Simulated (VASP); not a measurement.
# CsLa4 (Im-3m) in VASP: further runs, part 3 of 3

VASP 6.6.1.

## 4. Single point, PBE

This run uses another cell than the first one, of 42.33 Å³/atom.

INCAR reads:

```
PREC = Accurate
ENCUT = 520
EDIFF = 1E-6
ISMEAR = 0
SIGMA = 0.1
LREAL = F
LASPH = T
NELM = 100
ALGO = Fast
ISIF = 2
LWAVE = F
LCHARG = F
GGA = PE
NBANDS = 34
```

KPOINTS reads:

```
Automatic mesh
0
Gamma
  8 8 8
```

POSCAR reads:

```
CsLa4
1.0
   -3.7543152367      3.7543152367      3.7543152367
    3.7543152367     -3.7543152367      3.7543152367
    3.7543152367      3.7543152367     -3.7543152367
Cs La
1 4
Direct
    0.0000000000      0.0000000000      0.0000000000
    0.5000000000      0.5000000000      0.5000000000
    0.0000000000      0.0000000000      0.5000000000
    0.0000000000      0.5000000000      0.0000000000
    0.5000000000      0.0000000000      0.0000000000
```

Potentials or basis: VASP PAW PBE potentials, release 64 (Cs_sv, La).

On the command line:

```bash
cat potpaw_PBE.64/Cs_sv/POTCAR potpaw_PBE.64/La/POTCAR > POTCAR
mpirun -np 1 vasp_std > vasp.out
```

OUTCAR:

```text
PREC = Accurate
   ENCUT = 520
   EDIFF = 1E-6
   ISMEAR = 0
   LREAL = F
   LASPH = T
   NELM = 100
   ISIF = 2
   GGA = PE

 ion  position               nearest neighbor table
   1  0.000  0.000  0.000-   2 3.25   3 3.25   4 3.25   5 3.25   3 3.25   4 3.25   5 3.25   2 3.25

   2  0.500  0.500  0.500-   1 3.25   1 3.25
   3  0.000  0.000  0.500-   1 3.25   1 3.25
   4  0.000  0.500  0.000-   1 3.25   1 3.25
   5  0.500  0.000  0.000-   1 3.25   1 3.25

  LATTYP: Found a body centered cubic cell.
 ALAT       =     7.5086304734

  Lattice vectors:

 A1 = (  -3.7543152367,   3.7543152367,   3.7543152367)
 A2 = (   3.7543152367,  -3.7543152367,   3.7543152367)
 A3 = (   3.7543152367,   3.7543152367,  -3.7543152367)

Analysis of symmetry for initial positions (statically):
=====================================================================
 Subroutine PRICEL returns:
 Original cell was already a primitive cell.

 Routine SETGRP: Setting up the symmetry group for a
 body centered cubic supercell.

 Subroutine GETGRP returns: Found 48 space group operations
 (whereof 48 operations were pure point group operations)
 out of a pool of 48 trial point group operations.

The static configuration has the point symmetry O_h .

Analysis of symmetry for dynamics (positions and initial velocities):
=====================================================================
 Subroutine PRICEL returns:
 Original cell was already a primitive cell.

 Routine SETGRP: Setting up the symmetry group for a
 body centered cubic supercell.

 Subroutine GETGRP returns: Found 48 space group operations
 (whereof 48 operations were pure point group operations)
 out of a pool of 48 trial point group operations.

[... 122 lines left out ...]
   EFERMI_NEDOS =   21; number of points for ismear=-14 and -15
   IALGO  =     68    algorithm
   IMIX   =      4    mixing-type and parameters
     AMIX     =   0.40;   BMIX     =  1.00
     AMIX_MAG =   1.60;   BMIX_MAG =  1.00
  volume/ion in A,a.u.               =      42.33       285.68
  Fermi-wavevector in a.u.,A,eV,Ry     =   1.031849  1.949911 14.486285  1.064712
  Thomas-Fermi vector in A             =   2.166017
   LORBIT       =      0    0 simple, 1 ext, 2 COOP (PROOUT), +10 PAW based schemes
   GGA     = PE    functional components
   LHFCALC =     F    Hartree Fock is set to
   AEXX    =    0.0000 exact exchange contribution
   IVDW    =     0    specifies the selected vdW correction
   LEPSILON=     F    determine dielectric tensor
   LRPA    =     F    only Hartree local field effects (RPA)
 non-spin polarized calculation
 RMM-DIIS sequential band-by-band and
 Gauss-broadening in eV      SIGMA  =   0.10
  energy-cutoff  :      520.00
  volume of cell :      211.67
 maximum number of plane-waves:      5768
   NGX = 25   NGY = 25   NGZ = 25

 number of electron      53.0000008 magnetization

 Free energy of the ion-electron system (eV)
  ---------------------------------------------------
  ext. energy  EPLUGINS =         0.00000000
  ---------------------------------------------------
  free energy    TOTEN  =       -15.19731145 eV

  energy without entropy =      -15.14621226  energy(sigma->0) =      -15.17176185

 E-fermi :   5.9450     XC(G=0):  -8.8884

 val. band max:        5.9427467181   @ k =  -0.2500   0.3750   0.1250
 cond. band min:       5.9503696651   @ k =  -0.2500   0.2500   0.1250
 fundamental gap:      0.0076229470
 Fermi energy:         5.9449692183

 k-point     1 :       0.0000    0.0000    0.0000
  band No.  band energies     occupation
      1     -27.3076      2.00000
      2     -27.1721      2.00000
      3     -27.1721      2.00000
      4     -27.1721      2.00000
      5     -17.3772      2.00000
      6     -11.6041      2.00000
[... 877 lines left out ...]
     33       7.1947      0.00000
     34       7.4247      0.00000

 [... further k-points ...]

------------------------ aborting loop because EDIFF is reached ----------------------------------------

  FORCE on cell =-STRESS in cart. coord.  units (eV):
  Direction    XX          YY          ZZ          XY          YZ          ZX
  --------------------------------------------------------------------------------------
  -------------------------------------------------------------------------------------
  Total        0.1729569      0.1729569      0.1729569      0.0000000      0.0000000      0.0000000
  in kB        1.3091704      1.3091704      1.3091704      0.0000000      0.0000000      0.0000000
  external PRESSURE =       1.3091704 kB  Pullay stress =       0.0000000 kB

 VOLUME and BASIS-vectors are now :
 -----------------------------------------------------------------------------
  energy-cutoff  :      520.00
  volume of cell :      211.67
      direct lattice vectors                 reciprocal lattice vectors
    -3.754315237  3.754315237  3.754315237     0.000000000  0.133180079  0.133180079
     3.754315237 -3.754315237  3.754315237     0.133180079  0.000000000  0.133180079
     3.754315237  3.754315237 -3.754315237     0.133180079  0.133180079  0.000000000

 POSITION                                       TOTAL-FORCE (eV/Angst)
 -----------------------------------------------------------------------------------
      0.00000      0.00000      0.00000        -0.000000      0.000000     -0.000000
      1.87716      1.87716      1.87716        -0.000000     -0.000000     -0.000000
      1.87716      1.87716     -1.87716         0.000000     -0.000000      0.000000
      1.87716     -1.87716      1.87716        -0.000000      0.000000      0.000000
     -1.87716      1.87716      1.87716         0.000000      0.000000     -0.000000
 -----------------------------------------------------------------------------------
    total drift:                                0.000000      0.000000     -0.000000

  FREE ENERGIE OF THE ION-ELECTRON SYSTEM (eV)
  ---------------------------------------------------
  free  energy   TOTEN  =       -15.1973114502 eV

  energy  without entropy=      -15.1462122580  energy(sigma->0) =      -15.17176185
```

OSZICAR:

```text
N       E                     dE             d eps       ncg     rms          rms(c)
DAV:   1     0.705091812961E+03    0.70509E+03   -0.18638E+04  1972   0.200E+03
DAV:   2     0.173822437129E+03   -0.53127E+03   -0.51964E+03  2948   0.394E+02
DAV:   3     0.127658658156E+02   -0.16106E+03   -0.15940E+03  3012   0.255E+02
[... 12 lines left out ...]
RMM:  73    -0.151973094309E+02   -0.15486E-05   -0.22803E-05  2030   0.317E-02    0.351E-03
RMM:  74    -0.151973102419E+02   -0.81098E-06   -0.15827E-05  2016   0.317E-02    0.351E-03
RMM:  75    -0.151973110167E+02   -0.77480E-06   -0.15315E-05  1983   0.315E-02    0.350E-03
RMM:  76    -0.151973113521E+02   -0.33540E-06   -0.10816E-05  1984   0.314E-02    0.340E-03
RMM:  77    -0.151973115940E+02   -0.24195E-06   -0.10233E-05  1985   0.318E-02    0.340E-03
RMM:  78    -0.151973114502E+02    0.14380E-06   -0.63916E-06  1932   0.299E-02
   1 F= -.15197311E+02 E0= -.15171762E+02  d E =-.510992E-01
```

Wall time 34 min (1 thread of Intel Xeon Platinum 8488C (Sapphire Rapids), shared host); peak memory 0.45 GiB.

What came out:

* Free energy: -15.1973 eV
* Pressure: 0.1 GPa
* Band gap on the k mesh: zero (an odd number of electrons rules out a gap without spin polarisation)

Levels at points of the mesh, in eV from the Fermi level:
```
           k point  band 24  band 25  band 26  band 27  band 28  band 29
(0.00, 0.00, 0.00)    -0.88    -0.88    -0.88    -0.82    -0.82    -0.04
(0.50, 0.00, 0.00)    -0.56    -0.38    -0.06     0.06     0.22     0.72
(0.50, 0.50, 0.50)    -0.33    -0.33    -0.33     0.25     0.26     0.44
```

Caveat: spin-orbit coupling is left out, which moves the levels of the heavy elements.

## 5. Relaxation of cell and atoms, PBE

INCAR reads:

```
  PREC = Accurate
  ENCUT = 600
  EDIFF = 1E-7
  ISMEAR = 0
  SIGMA = 0.1
  LREAL = F
  LASPH = T
  NELM = 60
  ALGO = Normal
  ISIF = 3
  LWAVE = F
  LCHARG = F
  GGA = PE
  IBRION = 2
  NSW = 90
  EDIFFG = -0.04
```

KPOINTS reads:

```
regular mesh
0
Gamma
  4 4 4
```

POSCAR: that of step 4 with these lines changed.

```diff
@@ -2,5 +2,5 @@
 1.0
-   -3.7543152367      3.7543152367      3.7543152367
-    3.7543152367     -3.7543152367      3.7543152367
-    3.7543152367      3.7543152367     -3.7543152367
+   -3.6142157500      3.6142157500      3.6142157500
+    3.6142157500     -3.6142157500      3.6142157500
+    3.6142157500      3.6142157500     -3.6142157500
 Cs La
```

On the command line:

```bash
cat potpaw_PBE.64/Cs_sv/POTCAR potpaw_PBE.64/La/POTCAR > POTCAR
mpirun -np 1 vasp_std > vasp.out
```

Run time: 5 min. Hardware: 1 thread of Intel Xeon Platinum 8488C (Sapphire Rapids), shared host; peak memory 0.4 GiB.

Results (log left out):

```
Free energy                           : -15.1721 eV
Relaxed volume                        : 43.03 Å³/atom
Relaxed cell                          : a = 6.538 Å, b = 6.538 Å, c = 6.538 Å, α = 109.47°, β = 109.47°, γ = 109.47°
Space group after relaxing (to 0.1 Å) : Im-3m (No. 229)
Energy gained by relaxing             : 43.8 meV/atom
Ionic steps                           : 3
Pressure after relaxing               : -0.1 GPa
Band gap on the k mesh                : zero (an odd number of electrons rules out a gap without spin polarisation)
```

The path:
| step | energy change (eV) | largest force (eV/Å) | pressure (GPa) | volume (Å³) |
| --- | --- | --- | --- | --- |
| 1 | 0.0000 | 0.0000 | 3.08 | 188.84 |
| 2 | -0.2120 | 0.0000 | 0.46 | 209.42 |
| 3 | -0.2191 | 0.0000 | -0.06 | 215.13 |

Final structure:
```yaml
crystal:
  lattice:
    - [-3.77466, 3.77466, 3.77466]
    - [3.77466, -3.77466, 3.77466]
    - [3.77466, 3.77466, -3.77466]
  atoms:
    - { symbol: Cs, position: [0.00000, 0.00000, 0.00000] }
    - { symbol: La, position: [0.50000, 0.50000, 0.50000] }
    - { symbol: La, position: [0.00000, 0.00000, 0.50000] }
    - { symbol: La, position: [0.00000, 0.50000, 0.00000] }
    - { symbol: La, position: [0.50000, 0.00000, 0.00000] }
```

Levels at points of the mesh, in eV from the Fermi level:
| k point | band 22 | band 23 | band 24 | band 25 | band 26 | band 27 | band 28 | band 29 | band 30 | band 31 |
| --- | --- | --- | --- | --- | --- | --- | --- | --- | --- | --- |
| (0.00, 0.00, 0.00) | -1.98 | -1.98 | -0.87 | -0.87 | -0.87 | -0.79 | -0.79 | -0.07 | 1.25 | 1.25 |
| (0.50, 0.00, 0.00) | -1.05 | -1.00 | -0.53 | -0.36 | -0.05 | 0.06 | 0.22 | 0.71 | 0.76 | 0.77 |
| (0.50, 0.50, 0.50) | -0.66 | -0.66 | -0.32 | -0.32 | -0.32 | 0.26 | 0.26 | 0.43 | 0.43 | 0.43 |

Caveat: spin-orbit coupling is left out, which moves the levels of the heavy elements.

## 6. The runs side by side

```tsv
task	cell	k mesh	cutoff (eV)	gap on the mesh (eV)	pressure (GPa)
single point	a = 6.260 Å, angles 109.5°, 5 atoms	4 × 4 × 4	520	none	3.1
single point	a = 6.503 Å, angles 109.5°, 5 atoms	4 × 4 × 4	520	none	0.2
single point	a = 6.503 Å, angles 109.5°, 5 atoms	8 × 8 × 8	520	none	0.1
relaxation of cell and atoms	relaxed from a = 6.260 Å, angles 109.5°, 5 atoms	4 × 4 × 4	600	none	-0.1
```

Alike in all rows: level PBE; potentials or basis VASP PAW PBE potentials, release 64 (Cs_sv, La); no spin polarisation; smearing gaussian 0.1 eV.

Caveats: spin-orbit coupling is left out, which moves the levels of the heavy elements; the cell stands under pressure (at least some runs).

Total energies depend on the potentials used, so only differences within one code and one set of settings carry meaning.

The gap in the log of VASP goes by the Fermi energy; the results here count the filled bands.